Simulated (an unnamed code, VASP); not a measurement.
**One calculation of C, two programs**

The input INCAR:

```
PREC     = Accurate       # precision mode
ENCUT    = 520            # plane-wave cutoff, eV
EDIFF    = 1E-7           # SCF threshold, eV
ISMEAR   = 0              # smearing method
SIGMA    = 0.05           # smearing width, eV
LREAL    = Auto         
LASPH    = True           # aspherical terms in the spheres
NELM     = 60             # most SCF steps
ALGO     = Normal         # electronic algorithm
ISIF     = 2              # what is computed and relaxed
LWAVE    = False          # write WAVECAR
LCHARG   = False          # write CHGCAR
LDIPOL   = True         
IDIPOL   = 3            
DIPOL    = 0.5 0.5 0.500
GGA      = PE             # functional
IVDW     = 12             # dispersion correction
NBANDS   = 96             # bands
```

KPOINTS

```
regular mesh
0
Gamma
  6 6 1
```

POSCAR

```
C
1.0
    7.3800000000      0.0000000000      0.0000000000
   -3.6900000000      6.3912674799      0.0000000000
    0.0000000000      0.0000000000     23.3500000000
C
36
Direct
    0.0000000000      0.0000000000      0.5717344754
    0.1111111111      0.2222222222      0.5717344754
    0.0000000000      0.0000000000      0.4282655246
    0.2222222222      0.1111111111      0.4282655246
    0.0000000000      0.3333333333      0.5717344754
    0.1111111111      0.5555555556      0.5717344754
    0.0000000000      0.3333333333      0.4282655246
    0.2222222222      0.4444444444      0.4282655246
    0.0000000000      0.6666666667      0.5717344754
    0.1111111111      0.8888888889      0.5717344754
    0.0000000000      0.6666666667      0.4282655246
    0.2222222222      0.7777777778      0.4282655246
    0.3333333333      0.0000000000      0.5717344754
    0.4444444444      0.2222222222      0.5717344754
    0.3333333333      0.0000000000      0.4282655246
    0.5555555556      0.1111111111      0.4282655246
    0.3333333333      0.3333333333      0.5717344754
    0.4444444444      0.5555555556      0.5717344754
    0.3333333333      0.3333333333      0.4282655246
    0.5555555556      0.4444444444      0.4282655246
    0.3333333333      0.6666666667      0.5717344754
    0.4444444444      0.8888888889      0.5717344754
    0.3333333333      0.6666666667      0.4282655246
    0.5555555556      0.7777777778      0.4282655246
    0.6666666667      0.0000000000      0.5717344754
    0.7777777778      0.2222222222      0.5717344754
    0.6666666667      0.0000000000      0.4282655246
    0.8888888889      0.1111111111      0.4282655246
    0.6666666667      0.3333333333      0.5717344754
    0.7777777778      0.5555555556      0.5717344754
    0.6666666667      0.3333333333      0.4282655246
    0.8888888889      0.4444444444      0.4282655246
    0.6666666667      0.6666666667      0.5717344754
    0.7777777778      0.8888888889      0.5717344754
    0.6666666667      0.6666666667      0.4282655246
    0.8888888889      0.7777777778      0.4282655246
```

Input for the unnamed code:

```yaml
crystal:
  lattice:
    - [7.38, 0.0, 0.0]
    - [-3.69, 6.3912674799, 0.0]
    - [0.0, 0.0, 23.35]
  atoms:
    - { symbol: C, position: [0.0, 0.0, 0.5717344754] }
    - { symbol: C, position: [0.1111111111, 0.2222222222, 0.5717344754] }
    - { symbol: C, position: [0.0, 0.0, 0.4282655246] }
    - { symbol: C, position: [0.2222222222, 0.1111111111, 0.4282655246] }
    - { symbol: C, position: [0.0, 0.3333333333, 0.5717344754] }
    - { symbol: C, position: [0.1111111111, 0.5555555556, 0.5717344754] }
    - { symbol: C, position: [0.0, 0.3333333333, 0.4282655246] }
    - { symbol: C, position: [0.2222222222, 0.4444444444, 0.4282655246] }
    - { symbol: C, position: [0.0, 0.6666666667, 0.5717344754] }
    - { symbol: C, position: [0.1111111111, 0.8888888889, 0.5717344754] }
    - { symbol: C, position: [0.0, 0.6666666667, 0.4282655246] }
    - { symbol: C, position: [0.2222222222, 0.7777777778, 0.4282655246] }
    - { symbol: C, position: [0.3333333333, 0.0, 0.5717344754] }
    - { symbol: C, position: [0.4444444444, 0.2222222222, 0.5717344754] }
    - { symbol: C, position: [0.3333333333, 0.0, 0.4282655246] }
    - { symbol: C, position: [0.5555555556, 0.1111111111, 0.4282655246] }
    - { symbol: C, position: [0.3333333333, 0.3333333333, 0.5717344754] }
    - { symbol: C, position: [0.4444444444, 0.5555555556, 0.5717344754] }
    - { symbol: C, position: [0.3333333333, 0.3333333333, 0.4282655246] }
    - { symbol: C, position: [0.5555555556, 0.4444444444, 0.4282655246] }
    - { symbol: C, position: [0.3333333333, 0.6666666667, 0.5717344754] }
    - { symbol: C, position: [0.4444444444, 0.8888888889, 0.5717344754] }
    - { symbol: C, position: [0.3333333333, 0.6666666667, 0.4282655246] }
    - { symbol: C, position: [0.5555555556, 0.7777777778, 0.4282655246] }
    - { symbol: C, position: [0.6666666667, 0.0, 0.5717344754] }
    - { symbol: C, position: [0.7777777778, 0.2222222222, 0.5717344754] }
    - { symbol: C, position: [0.6666666667, 0.0, 0.4282655246] }
    - { symbol: C, position: [0.8888888889, 0.1111111111, 0.4282655246] }
    - { symbol: C, position: [0.6666666667, 0.3333333333, 0.5717344754] }
    - { symbol: C, position: [0.7777777778, 0.5555555556, 0.5717344754] }
    - { symbol: C, position: [0.6666666667, 0.3333333333, 0.4282655246] }
    - { symbol: C, position: [0.8888888889, 0.4444444444, 0.4282655246] }
    - { symbol: C, position: [0.6666666667, 0.6666666667, 0.5717344754] }
    - { symbol: C, position: [0.7777777778, 0.8888888889, 0.5717344754] }
    - { symbol: C, position: [0.6666666667, 0.6666666667, 0.4282655246] }
    - { symbol: C, position: [0.8888888889, 0.7777777778, 0.4282655246] }
scf:
  occupations: { method: gaussian, width: 0.05 }
output:
  forces: true
hamiltonian:
  xc: pbe
  dispersion: d3bj
kpoints:
  mp_grid: { grid: [6, 6, 1] }
efield:
  axis: 3
  dipole_correction: true
```

Alike in both runs: task single point; functional PBE; dispersion D3(BJ); k mesh 6 × 6 × 1; occupations gaussian, width 0.05 eV; no spin polarisation.

|  | VASP | unnamed code |
| --- | --- | --- |
| version | VASP 6.6.1 | unnamed code |
| potentials or method | VASP PAW PBE potentials, release 64 (C) | scalar-relativistic, plane waves, PAW |
| plane-wave cutoff (eV) | 520 | 420 |
| valence electrons in the cell | 144 | 144 |

```csv
,VASP,unnamed code,unnamed code less VASP
rms of the force components (eV/Å),0.006,0.007,+0.0005
```

Atom by atom the forces differ by 0.001 eV/Å (rms over components).

How long it took:

|  | unnamed code | VASP |
| --- | --- | --- |
| wall time | 26 s | not given |
| run on | 8 threads | 1 core |
| processor | Intel Xeon at 2.5 GHz (Skylake/Cascade Lake) | Intel Xeon 6975P-C (Granite Rapids) |
| launch command | `dft run input.yaml --threads 8 --pin off --max-ram 14336MiB --backend cpu --events-out ev --progress --plain --runs-dir out` | `mpirun -np 1 vasp_std > vasp.out` |

Each time is that of a single run on a host shared with other jobs, which can slow it. A run may also have computed things that aren't shown. The unnamed code was a development build. These times show the scale of the cost.
